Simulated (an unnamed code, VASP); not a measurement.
## One calculation of BN, two programs

```
B N
1.0
     0.00000    1.81300    1.81300
     1.81300    0.00000    1.81300
     1.81300    1.81300    0.00000
B N
1 1
Direct
  0.00000 0.00000 0.00000
  0.25000 0.25000 0.25000
```

Alike in both runs: task relaxation of cell and atoms; functional LDA; k mesh 10 × 10 × 10; occupations gaussian, width 0.1 eV; no spin polarisation.

|  | VASP | unnamed code |
| --- | --- | --- |
| version | VASP 6.6.1 | unnamed code |
| potentials or method | VASP PAW LDA potentials, release 64 (B, N), cutoff 600 eV | scalar-relativistic, plane waves, PAW |
| valence electrons in the cell | 8 | 8 |

|  | VASP | unnamed code | unnamed code less VASP |
| --- | --- | --- | --- |
| gap on the k mesh at the Fermi level, each at its own relaxed structure (eV) | 4.38 | 4.39 | +0.016 |
| relaxed volume (Å³/atom) | 5.75 | 5.73 | -0.019 |
| relaxed cell length with the largest relative difference (Å) | 2.533 | 2.531 | -0.0028 |

LDA's correlation is that of Perdew and Zunger in VASP and of Perdew and Wang (1992) in the unnamed code.

How long it took:

- unnamed code: 1.7 s of wall time on 2 threads of an Intel Xeon 6975P-C (Granite Rapids), started by `dft run input.yaml --threads 2 --pin off --max-ram 6144MiB --backend cpu --events-out ev --progress --plain --runs-dir out`.

Each run was timed once on a host shared with other jobs, which can slow it. The unnamed code's time covers its whole relaxation, of 4 steps. The unnamed code was a development build. These times show the scale of the cost.
